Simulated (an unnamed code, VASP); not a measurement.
# Cl in VASP and in the unnamed code

Contents of POSCAR:

```
Cl
1.0
    3.1281876793     -1.9859713922      0.0000000000
    3.1281876793      1.9859713922      0.0000000000
    0.0000000000      0.0000000000      7.9207582278
Cl
4
Direct
    0.8804188760      0.1195811240      0.1058368649
    0.6195811240      0.3804188760      0.6058368649
    0.1195811240      0.8804188760      0.8941631351
    0.3804188760      0.6195811240      0.3941631351
```

The input INCAR.step1:

```
SYSTEM = Cl
PREC     = Accurate       ! precision mode
ENCUT    = 520            ! plane-wave cutoff, eV
ISMEAR   = -1             ! smearing method
SIGMA    = 0.05           ! smearing width, eV
LREAL    = .False.        ! projectors in reciprocal space
LASPH    = .True.         ! aspherical terms in the spheres
NELM     = 60             ! most SCF steps
NBANDS   = 22             ! bands
GGA      = PE             ! functional
ALGO     = Normal         ! electronic algorithm
EDIFF    = 1E-4           ! SCF threshold, eV
LWAVE    = .True.         ! write WAVECAR
LCHARG   = .False.        ! write CHGCAR
```

File INCAR.step2:

```
SYSTEM = Cl
PREC     = Accurate       ! precision mode
ENCUT    = 520            ! plane-wave cutoff, eV
EDIFF    = 1E-6           ! SCF threshold, eV
ISMEAR   = -1             ! smearing method
SIGMA    = 0.05           ! smearing width, eV
LREAL    = .False.        ! projectors in reciprocal space
LASPH    = .True.         ! aspherical terms in the spheres
NELM     = 60             ! most SCF steps
ALGO     = Normal         ! electronic algorithm
ISIF     = 2              ! what is computed and relaxed
LWAVE    = .False.        ! write WAVECAR
LCHARG   = .False.        ! write CHGCAR
METAGGA  = R2SCAN         ! meta-GGA
LMIXTAU  = .True.       
NBANDS   = 22             ! bands
ISTART   = 1
```

File KPOINTS:

```
Automatic mesh
0
Gamma
  8 8 4
  0 0 0
```

Input for the unnamed code:

```yaml
crystal:
  lattice:
    - [3.1281876793, -1.9859713922, 0.0]
    - [3.1281876793, 1.9859713922, 0.0]
    - [0.0, 0.0, 7.9207582278]
  atoms:
    - { symbol: Cl, position: [0.880418876, 0.119581124, 0.1058368649] }
    - { symbol: Cl, position: [0.619581124, 0.380418876, 0.6058368649] }
    - { symbol: Cl, position: [0.119581124, 0.880418876, 0.8941631351] }
    - { symbol: Cl, position: [0.380418876, 0.619581124, 0.3941631351] }
hamiltonian:
  xc: r2scan
  pseudopotentials:
    kind: paw
    paw:
      Cl: "pseudopotentials/Cl.paw"
basis:
  ecutwfc: 500
  fft_grid_basis: typed
kpoints:
  mp_grid: { grid: [8, 8, 4], shift: [0, 0, 0] }
magnetization:
  spin_polarized: false
scf:
  occupations: { method: fermi_dirac, width: 0.05 }
  lower_state_search: "off"
output:
  stress: true
```

Alike in both runs: task single point; functional r2SCAN; k mesh 8 × 8 × 4; occupations fermi-dirac, width 0.05 eV; no spin polarisation.

```csv
,VASP,unnamed code
version,VASP 6.6.1,unnamed code
potentials or method,"VASP PAW PBE potentials, release 64 (Cl)","plane waves (500 eV) with PAW, scalar-relativistic"
plane-wave cutoff (eV),520,500
valence electrons in the cell,28,28
```

```tsv
	VASP	unnamed code	unnamed code less VASP
pressure (GPa)	4.8	5.4	+0.64
traceless stress, the component that is largest in VASP (GPa)	4.81	5.49	+0.679
```

VASP's potentials were made for PBE, not for r2SCAN.

How long it took:

- unnamed code: 19 s of wall time on 1 thread of an Intel Xeon Platinum 8259CL (Skylake/Cascade Lake), started by `dft run input.yaml --threads 1 --pin off --max-ram 3584MiB --backend cpu --events-out ev --progress --plain --runs-dir out`.

Each run was timed once on a host shared with other jobs, which can slow it. A run may also have computed things that aren't shown. The unnamed code was a development build. These times show the scale of the cost.
